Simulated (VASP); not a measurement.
**SiO2: single point with PBE**

The system is SiO2.

```xyz
12
Lattice="-4.4155 4.4349 2.5423 4.4155 -4.4349 2.5423 4.4155 4.4349 -2.5423" Properties=species:S:1:pos:R:3 pbc="T T T"
Si    1.5745    1.5719    2.5407
Si    2.8410    2.8630   -0.0016
Si    1.5745   -1.5719    2.5407
Si    2.8410    6.0068   -0.0016
O     2.4710    2.4734    1.5325
O     1.9444    1.9616   -1.0098
O     1.9022    0.0000    2.2903
O     0.0000    1.8709    2.2732
O     4.4155    2.5640   -0.2691
O     2.5133    4.4349   -0.2520
O     2.4710   -2.4734    1.5325
O     1.9444    6.9083   -1.0098
```

* Program: VASP 6.6.1
* Task: single point
* Functional: PBE
* Potentials or basis: VASP PAW PBE potentials, release 64 (Si, O)
* Cutoff: 520 eV
* k mesh: 6 × 6 × 6
* Occupations: gaussian, width 0.02 eV
* Spin: no spin polarisation
* Dipole correction: no
* Further INCAR settings: ALGO = Normal; EDIFF = 1e-07; NBANDS = 44

```
Pressure               : 0.1 GPa
Largest force          : 0.016 eV/Å
Band gap on the k mesh : 5.52 eV (least direct gap 5.57 eV)
```

Forces in eV/Å, atoms in the order of the input:
```
Si   0.011  0.011  0.002
Si  -0.011 -0.011  0.002
Si   0.011 -0.011  0.002
Si  -0.011  0.011  0.002
O   -0.002 -0.001 -0.004
O    0.002  0.001 -0.004
O   -0.009  0.000  0.001
O    0.000 -0.008  0.003
O    0.000  0.008  0.003
O    0.009  0.000  0.001
O   -0.002  0.001 -0.004
O    0.002 -0.001 -0.004
```

Levels at points of the mesh, in eV from the valence-band top:
| k point | band 28 | band 29 | band 30 | band 31 | band 32 | band 33 | band 34 | band 35 | band 36 | band 37 |
| --- | --- | --- | --- | --- | --- | --- | --- | --- | --- | --- |
| (0.00, 0.00, 0.00) | -1.09 | -0.70 | -0.68 | -0.63 | -0.05 | 5.52 | 8.77 | 8.81 | 9.48 | 9.55 |
| (0.50, 0.00, 0.00) | -1.04 | -1.01 | -0.63 | -0.46 | -0.11 | 7.66 | 8.16 | 8.86 | 8.97 | 9.30 |
| (0.00, 0.50, 0.00) | -1.03 | -1.01 | -0.64 | -0.47 | -0.11 | 7.67 | 8.16 | 8.86 | 8.96 | 9.26 |
| (0.50, 0.50, 0.00) | -0.67 | -0.62 | -0.55 | -0.40 | -0.23 | 6.77 | 7.11 | 8.69 | 8.87 | 9.64 |
| (0.50, 0.50, 0.50) | -0.82 | -0.82 | -0.36 | -0.33 | -0.04 | 7.64 | 7.64 | 7.95 | 8.34 | 9.03 |

Wall time 6.6 min on 1 thread of Intel(R) Xeon(R) 6975P-C (Granite Rapids), on a shared host, peak memory 0.5 GiB.

A k mesh can miss the band edges.
